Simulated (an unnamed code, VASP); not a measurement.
One calculation of Y, two programs

```
Y
1.0
     0.00000    2.42287    2.36075
     2.42287    0.00000    2.36075
     2.42287    2.42287    0.00000
Y
1
Cartesian
  0.0000 0.0000 0.0000
```

Change from the starting cell: strain -0.025 along x and y, -0.050 along z, atoms carried along.

Alike in both runs: task single point; functional PBEsol; k mesh 16 × 16 × 16; occupations gaussian, width 0.15 eV; no spin polarisation.

|  | VASP | unnamed code |
| --- | --- | --- |
| version | VASP 6.6.1 | unnamed code |
| potentials or method | VASP PAW PBE potentials, release 64 (Y_sv) | scalar-relativistic, plane waves, PAW |
| plane-wave cutoff (eV) | 520 | 420 |
| valence electrons in the cell | 11 | 11 |

The unnamed code gave:

| Item | Value |
| --- | --- |
| gap on the k mesh at the Fermi level (eV) | none |
| pressure (GPa) | 5.3 |
| traceless stress, the component that is largest in VASP (GPa) | 0.55 |

Task: Which values does VASP return?

Result: gap on the k mesh at the Fermi level (eV): none; pressure (GPa): 5.1; traceless stress, the component that is largest in VASP (GPa): 0.55.

VASP's potentials were made for PBE, not for PBEsol. A gap of «none» marks a metal or a gap that the smearing closes. With one functional, cell and mesh, what is left measures potentials, basis and numerics.

How long it took:

- unnamed code: 7.1 s of wall time on 1 thread of an Arm Neoverse V1, started by `dft run input.yaml --threads 1 --pin off --max-ram 2560MiB --backend cpu --events-out ev --progress --plain --runs-dir out`.

Each time is that of a single run on a host shared with other jobs, which can slow it. A time includes anything else that the run computed. The unnamed code was a development build. These times show the scale of the cost.
